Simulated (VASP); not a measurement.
A run of VASP 6.6.1:

Contents of INCAR:

```
SYSTEM = GaP
PREC     = Accurate       ! precision mode
ENCUT    = 400            ! plane-wave cutoff, eV
EDIFF    = 1E-6           ! SCF threshold, eV
ISMEAR   = 0              ! smearing method
SIGMA    = 0.02           ! smearing width, eV
LREAL    = .FALSE.        ! projectors in reciprocal space
LASPH    = .TRUE.         ! aspherical terms in the spheres
NELM     = 120            ! most SCF steps
ALGO     = Normal         ! electronic algorithm
ISIF     = 2              ! what is computed and relaxed
LWAVE    = .FALSE.        ! write WAVECAR
LCHARG   = .FALSE.        ! write CHGCAR
LDIPOL   = .TRUE.       
IDIPOL   = 3            
DIPOL    = 0.5 0.5 0.500
GGA      = PE             ! functional
NBANDS   = 16             ! bands
GGA_COMPAT= .FALSE.      
NELMDL   = -8
```

Contents of KPOINTS:

```
regular mesh
0
G
  9 9 1
  0 0 0
```

File POSCAR:

```
GaP
1.0
    3.7020000000      0.0000000000      0.0000000000
   -1.8510000000      3.2060260448      0.0000000000
    0.0000000000      0.0000000000     28.0000000000
Ga P
1 1
Direct
    0.3333333333      0.6666666667      0.5153035714
    0.6666666667      0.3333333333      0.4846964286
```

Potentials or basis: VASP PAW PBE potentials, release 64 (Ga_d, P).

Command:

```bash
$ cat potpaw_PBE.64/Ga_d/POTCAR potpaw_PBE.64/P/POTCAR > POTCAR
$ mpirun -np 1 vasp_std > vasp.out
```

Hardware: 1 thread of Intel Xeon 8481C, on a shared host.

Estimate the wall time of this run.

Run time: 90 s on 1 thread of Intel Xeon 8481C, with other jobs on the host, peak memory 0.33 GiB. Counts: scf iterations 27, k points 12.
